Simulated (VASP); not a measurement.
# Hf (Im-3m) in VASP: notebook, part 2 of 2

VASP 6.6.1. Earlier steps stand in the parts before.

### 4 Single point, PBEsol

This run uses another cell than the first one, of 14.59 Å³/atom.

INCAR

```
ALGO     = Normal         # electronic algorithm
EDIFF    = 1E-6           # SCF threshold, eV
ENCUT    = 500            # plane-wave cutoff, eV
GGA      = PS             # functional
GGA_COMPAT= F            
ISIF     = 2              # what is computed and relaxed
ISMEAR   = 0              # smearing method
LASPH    = T              # aspherical terms in the spheres
LCHARG   = F              # write CHGCAR
LREAL    = F              # projectors in reciprocal space
LWAVE    = F              # write WAVECAR
NBANDS   = 11             # bands
NELM     = 120            # most SCF steps
PREC     = Accurate       # precision mode
SIGMA    = 0.1            # smearing width, eV
```

KPOINTS

```
k-points
0
Gamma
  18 18 18
```

POSCAR

```
Hf
1.0
   -1.5393526023      1.5393526023      1.5393526023
    1.5393526023     -1.5393526023      1.5393526023
    1.5393526023      1.5393526023     -1.5393526023
Hf
1
Direct
    0.0000000000      0.0000000000      0.0000000000
```

Potentials or basis: VASP PAW PBE potentials, release 64 (Hf_pv).

Run with:

```console
$ cat potpaw_PBE.64/Hf_pv/POTCAR > POTCAR
$ mpirun -np 1 vasp_std > vasp.out
```

OUTCAR:

```text
EDIFF = 1E-6
   ENCUT = 500
   GGA = PS
   ISIF = 2
   ISMEAR = 0
   LASPH = T
   LREAL = F
   NELM = 120
   PREC = Accurate

 ion  position               nearest neighbor table
   1  0.000  0.000  0.000-

  LATTYP: Found a body centered cubic cell.
 ALAT       =     3.0787052046

  Lattice vectors:

 A1 = (  -1.5393526023,   1.5393526023,   1.5393526023)
 A2 = (   1.5393526023,  -1.5393526023,   1.5393526023)
 A3 = (   1.5393526023,   1.5393526023,  -1.5393526023)

Analysis of symmetry for initial positions (statically):
=====================================================================
 Subroutine PRICEL returns:
 Original cell was already a primitive cell.

 Routine SETGRP: Setting up the symmetry group for a
 body centered cubic supercell.

 Subroutine GETGRP returns: Found 48 space group operations
 (whereof 48 operations were pure point group operations)
 out of a pool of 48 trial point group operations.

The static configuration has the point symmetry O_h .

Analysis of symmetry for dynamics (positions and initial velocities):
=====================================================================
 Subroutine PRICEL returns:
[... 165 lines left out ...]
      2     -20.3968      2.00000
      3     -20.3968      2.00000
      4      -0.3483      2.00000
      5       9.3691      0.00000
      6       9.3691      0.00000
      7       9.3691      0.00000
      8      13.5827      0.00000
      9      13.5827      0.00000
     10      22.2962      0.00000
     11      23.2567      0.00000
[... 309 lines left out ...]
 k-point    24 :       0.3889    0.1111    0.0000
  band No.  band energies     occupation
      1     -23.2370      2.00000
      2     -21.4198      2.00000
      3     -20.5843      2.00000
      4       3.3156      2.00000
      5       6.2892      2.00000
      6      10.2096      0.00000
      7      13.5411      0.00000
      8      15.5871      0.00000
      9      19.7254      0.00000
     10      22.0718      0.00000
     11      22.2621      0.00000

 [... further k-points ...]

------------------------ aborting loop because EDIFF is reached ----------------------------------------

  FORCE on cell =-STRESS in cart. coord.  units (eV):
  Direction    XX          YY          ZZ          XY          YZ          ZX
  --------------------------------------------------------------------------------------
  -------------------------------------------------------------------------------------
  Total        6.7938929      6.7938929      6.7938929      0.0000000      0.0000000     -0.0000000
  in kB      746.0277053    746.0277053    746.0277053      0.0000000      0.0000000     -0.0000000
  external PRESSURE =     746.0277053 kB  Pullay stress =       0.0000000 kB

 VOLUME and BASIS-vectors are now :
 -----------------------------------------------------------------------------
  energy-cutoff  :      500.00
  volume of cell :       14.59
      direct lattice vectors                 reciprocal lattice vectors
    -1.539352602  1.539352602  1.539352602     0.000000000  0.324811872  0.324811872
     1.539352602 -1.539352602  1.539352602     0.324811872  0.000000000  0.324811872
     1.539352602  1.539352602 -1.539352602     0.324811872  0.324811872  0.000000000

 POSITION                                       TOTAL-FORCE (eV/Angst)
 -----------------------------------------------------------------------------------
      0.00000      0.00000      0.00000         0.000000      0.000000      0.000000
 -----------------------------------------------------------------------------------
    total drift:                                0.000000      0.000000      0.000000

  FREE ENERGIE OF THE ION-ELECTRON SYSTEM (eV)
  ---------------------------------------------------
  free  energy   TOTEN  =        -9.1773419747 eV

  energy  without entropy=       -9.1734807596  energy(sigma->0) =       -9.17541137
```

stdout:

```text
POSCAR found type information on POSCAR Hf
 POSCAR found :  1 types and       1 ions
 scaLAPACK will be used
 -----------------------------------------------------------------------------
|                                                                             |
|                                                                             |
|     You enforced a specific xc type in the INCAR file but a different       |
|     I HOPE YOU KNOW WHAT YOU ARE DOING!                                     |
|                                                                             |
 -----------------------------------------------------------------------------

 LDA part: xc-table for (Slater+PW92), standard interpolation
 POSCAR, INCAR and KPOINTS ok, starting setup
 FFT: planning ... GRIDC
 FFT: planning ... GRID_SOFT
 FFT: planning ... GRID
 WAVECAR not read
 entering main loop
```

Run time: 13 s. Hardware: 1 thread of Intel Xeon 8259CL, shared host; peak memory 0.15 GiB.

What came out:

```
Free energy            : -9.1773 eV
Pressure               : 74.6 GPa
Band gap on the k mesh : zero (bands 5 and 6 overlap by 2.89 eV)
```

Caveat: the cell stands under pressure; the PAW data sets were made with another functional, which shifts forces and pressure a little; spin-orbit coupling is left out, which moves the levels of the heavy elements.

### 5 Single point, PBEsol

This run uses another cell than the first one, of 14.59 Å³/atom.

INCAR

```
SYSTEM = Hf
PREC = Accurate ; ENCUT = 500
EDIFF = 1E-6 ; ISMEAR = 0
SIGMA = 0.1 ; LREAL = .False.
LASPH = .True. ; NELM = 120
ALGO = Normal ; ISIF = 2
LWAVE = .False. ; LCHARG = .False.
GGA = PS ; NBANDS = 11
GGA_COMPAT = .False.
```

KPOINTS

```
Automatic mesh
0
Gamma
  18 18 18
  0 0 0
```

POSCAR is that of step 4.

Potentials or basis: VASP PAW PBE potentials, release 64 (Hf_pv).

Run with:

```console
$ cat potpaw_PBE.64/Hf_pv/POTCAR > POTCAR
$ mpirun -np 1 vasp_std > vasp.out
```

OUTCAR:

```text
SYSTEM = Hf
   PREC = Accurate
   ENCUT = 500
   EDIFF = 1E-6
   ISMEAR = 0
   LREAL = .False.
   LASPH = .True.
   NELM = 120
   ISIF = 2
   GGA = PS

 ion  position               nearest neighbor table
   1  0.000  0.000  0.000-

  LATTYP: Found a body centered cubic cell.
 ALAT       =     3.0787052046

  Lattice vectors:

 A1 = (  -1.5393526023,   1.5393526023,   1.5393526023)
 A2 = (   1.5393526023,  -1.5393526023,   1.5393526023)
 A3 = (   1.5393526023,   1.5393526023,  -1.5393526023)
[... 514 lines left out ...]
     11      22.2621      0.00000

 [... further k-points ...]

------------------------ aborting loop because EDIFF is reached ----------------------------------------

  FORCE on cell =-STRESS in cart. coord.  units (eV):
  Direction    XX          YY          ZZ          XY          YZ          ZX
  --------------------------------------------------------------------------------------
  -------------------------------------------------------------------------------------
  Total        6.7938929      6.7938929      6.7938929      0.0000000      0.0000000     -0.0000000
  in kB      746.0277053    746.0277053    746.0277053      0.0000000      0.0000000     -0.0000000
  external PRESSURE =     746.0277053 kB  Pullay stress =       0.0000000 kB

 VOLUME and BASIS-vectors are now :
 -----------------------------------------------------------------------------
  energy-cutoff  :      500.00
  volume of cell :       14.59
      direct lattice vectors                 reciprocal lattice vectors
    -1.539352602  1.539352602  1.539352602     0.000000000  0.324811872  0.324811872
     1.539352602 -1.539352602  1.539352602     0.324811872  0.000000000  0.324811872
     1.539352602  1.539352602 -1.539352602     0.324811872  0.324811872  0.000000000

 POSITION                                       TOTAL-FORCE (eV/Angst)
 -----------------------------------------------------------------------------------
      0.00000      0.00000      0.00000         0.000000      0.000000      0.000000
 -----------------------------------------------------------------------------------
    total drift:                                0.000000      0.000000      0.000000

  FREE ENERGIE OF THE ION-ELECTRON SYSTEM (eV)
  ---------------------------------------------------
  free  energy   TOTEN  =        -9.1773419747 eV

  energy  without entropy=       -9.1734807596  energy(sigma->0) =       -9.17541137
```

OSZICAR:

```text
N       E                     dE             d eps       ncg     rms          rms(c)
DAV:   1     0.142131146040E+02    0.14213E+02   -0.57848E+03  4445   0.867E+02
DAV:   2    -0.905953538217E+01   -0.23273E+02   -0.22401E+02  5273   0.162E+02
DAV:   3    -0.938541515630E+01   -0.32588E+00   -0.32256E+00  5183   0.133E+01
DAV:   4    -0.938591644766E+01   -0.50129E-03   -0.50126E-03  4728   0.635E-01
DAV:   5    -0.938591733785E+01   -0.89020E-06   -0.89020E-06  5007   0.246E-02    0.560E+01
DAV:   6    -0.923836376291E+01    0.14755E+00   -0.95948E-02  4791   0.232E+00    0.333E+01
DAV:   7    -0.917898958646E+01    0.59374E-01   -0.14579E-01  4755   0.280E+00    0.135E+00
DAV:   8    -0.917732843449E+01    0.16612E-02   -0.64690E-03  4618   0.650E-01    0.845E-02
DAV:   9    -0.917734188757E+01   -0.13453E-04   -0.64602E-05  4945   0.808E-02    0.350E-02
DAV:  10    -0.917734197471E+01   -0.87133E-07   -0.48609E-06  4629   0.179E-02
   1 F= -.91773420E+01 E0= -.91754114E+01  d E =-.386122E-02
```

It took 16 s on 1 thread of Intel Xeon 8259CL, shared host; peak memory 0.15 GiB.

Results:

| Property | Result |
| --- | --- |
| Free energy | -9.1773 eV |
| Pressure | 74.6 GPa |
| Band gap on the k mesh | zero (bands 5 and 6 overlap by 2.89 eV) |

Levels at points of the mesh, in eV from the Fermi level:
```csv
k point,band 3,band 4,band 5,band 6,band 7,band 8
"(0.00, 0.00, 0.00)",-28.10,-8.05,1.67,1.67,1.67,5.88
"(0.50, 0.00, 0.00)",-28.15,-5.02,-1.65,3.98,6.16,7.64
"(0.50, 0.50, 0.50)",-30.09,-5.04,-5.04,10.57,10.57,10.57
```

Caveat: the cell stands under pressure; the PAW data sets were made with another functional, which shifts forces and pressure a little; spin-orbit coupling is left out, which moves the levels of the heavy elements.

### 6 Single point, PBEsol

This run uses another cell than the first one, of 15.87 Å³/atom.

INCAR

```
SYSTEM = Hf
  PREC = Accurate
  ENCUT = 500
  EDIFF = 1E-6
  ISMEAR = 0
  SIGMA = 0.1
  LREAL = .FALSE.
  LASPH = .TRUE.
  NELM = 120
  ALGO = Normal
  ISIF = 2
  LWAVE = .FALSE.
  LCHARG = .FALSE.
  GGA = PS
  NBANDS = 11
  GGA_COMPAT = .FALSE.
```

KPOINTS

```
regular mesh
0
G
  18 18 18
  0 0 0
```

POSCAR

```
Hf
1.0
   -1.5829568800      1.5829568800      1.5829568800
    1.5829568800     -1.5829568800      1.5829568800
    1.5829568800      1.5829568800     -1.5829568800
Hf
1
Direct
    0.0000000000      0.0000000000      0.0000000000
```

Potentials or basis: VASP PAW PBE potentials, release 64 (Hf_pv).

Run with:

```console
$ cat potpaw_PBE.64/Hf_pv/POTCAR > POTCAR
$ mpirun -np 1 vasp_std > vasp.out
```

Wall time 13 s (1 thread of Intel Xeon 8259CL, shared host); peak memory 0.15 GiB.

Results (log left out):

| Quantity | Value |
| --- | --- |
| Free energy | -9.6688 eV |
| Pressure | 49.9 GPa |
| Band gap on the k mesh | zero (bands 5 and 6 overlap by 2.77 eV) |

Levels at points of the mesh, in eV from the Fermi level:
| k point | band 2 | band 3 | band 4 | band 5 | band 6 | band 7 | band 8 | band 9 |
| --- | --- | --- | --- | --- | --- | --- | --- | --- |
| (0.00, 0.00, 0.00) | -28.44 | -28.44 | -7.96 | 1.66 | 1.66 | 1.66 | 5.56 | 5.56 |
| (0.50, 0.00, 0.00) | -29.17 | -28.48 | -4.66 | -1.36 | 3.16 | 5.71 | 7.09 | 11.16 |
| (0.50, 0.50, 0.50) | -30.04 | -30.04 | -4.46 | -4.46 | 9.73 | 9.73 | 9.73 | 10.70 |

Caveat: the cell stands under pressure; the PAW data sets were made with another functional, which shifts forces and pressure a little; spin-orbit coupling is left out, which moves the levels of the heavy elements.

### 7 Summary

```csv
cell,k mesh,gap on the mesh (eV),pressure (GPa)
"a = 2.751 Å, angles 109.5°, 1 atom",8 × 8 × 8,none,49.4
"a = 2.607 Å, angles 109.5°, 1 atom",18 × 18 × 18,none,99.3
"a = 2.666 Å, angles 109.5°, 1 atom",18 × 18 × 18,none,74.6
"a = 2.742 Å, angles 109.5°, 1 atom",18 × 18 × 18,none,49.9
```

Alike in all rows: task single point; level PBEsol; potentials or basis VASP PAW PBE potentials, release 64 (Hf_pv); no spin polarisation; cutoff (eV) 500; smearing gaussian 0.1 eV.

Caveats: the cell stands under pressure; the PAW data sets were made with another functional, which shifts forces and pressure a little; spin-orbit coupling is left out, which moves the levels of the heavy elements.

Absolute energies hang on the potentials; compare differences alone.
